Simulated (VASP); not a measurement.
A run of VASP 6.6.1 is set up as follows.

Contents of POSCAR:

```
MgH2
1.0
    3.0188382293      0.0000000000      0.0000000000
   -1.5094191146      2.6143905965      0.0000000000
    0.0000000000      0.0000000000      5.2396104778
Mg H
1 2
Direct
    0.0000000000      0.0000000000      0.0000000000
    0.3333333333      0.6666666667      0.1778257850
    0.6666666667      0.3333333333      0.8221742150
```

INCAR.step1

```
ALGO = Normal
EDIFF = 1E-5
ENCUT = 520
GGA = PE
ISIF = 2
ISMEAR = 0
LASPH = True
LCHARG = False
LREAL = False
LWAVE = True
NBANDS = 9
NELM = 80
PREC = Accurate
SIGMA = 0.02
```

INCAR.step2

```
ALGO = Normal
EDIFF = 1E-6
ENCUT = 520
GGA = PE
HFSCREEN = 0.2079
ISIF = 2
ISMEAR = 0
ISTART = 1
LASPH = True
LCHARG = False
LHFCALC = True
LREAL = False
LWAVE = False
NBANDS = 9
NELM = 80
PREC = Accurate
PRECFOCK = Normal
SIGMA = 0.02
```

Contents of KPOINTS:

```
k-points
0
Gamma
  6 6 4
```

Potentials or basis: VASP PAW PBE potentials, release 64 (Mg, H).

Launch:

```console
$ cat potpaw_PBE.64/Mg/POTCAR potpaw_PBE.64/H/POTCAR > POTCAR
$ cp INCAR.step1 INCAR
$ mpirun -np 1 vasp_std > vasp.out
$ cp INCAR.step2 INCAR
$ mpirun -np 1 vasp_std > vasp.out
```

(1) What does it give for the largest force?

(2) What does it give for the pressure?

Answers

(1) 0.039 eV/Å.

(2) -0.8 GPa.

Caveat: the PAW data sets were made with another functional, which shifts forces and pressure a little.

The HSE06 single point behind this (3 atoms in its input) took 2.6 min of wall time on one MPI rank of Intel Xeon 8481C. The host was shared, so the time is rough.
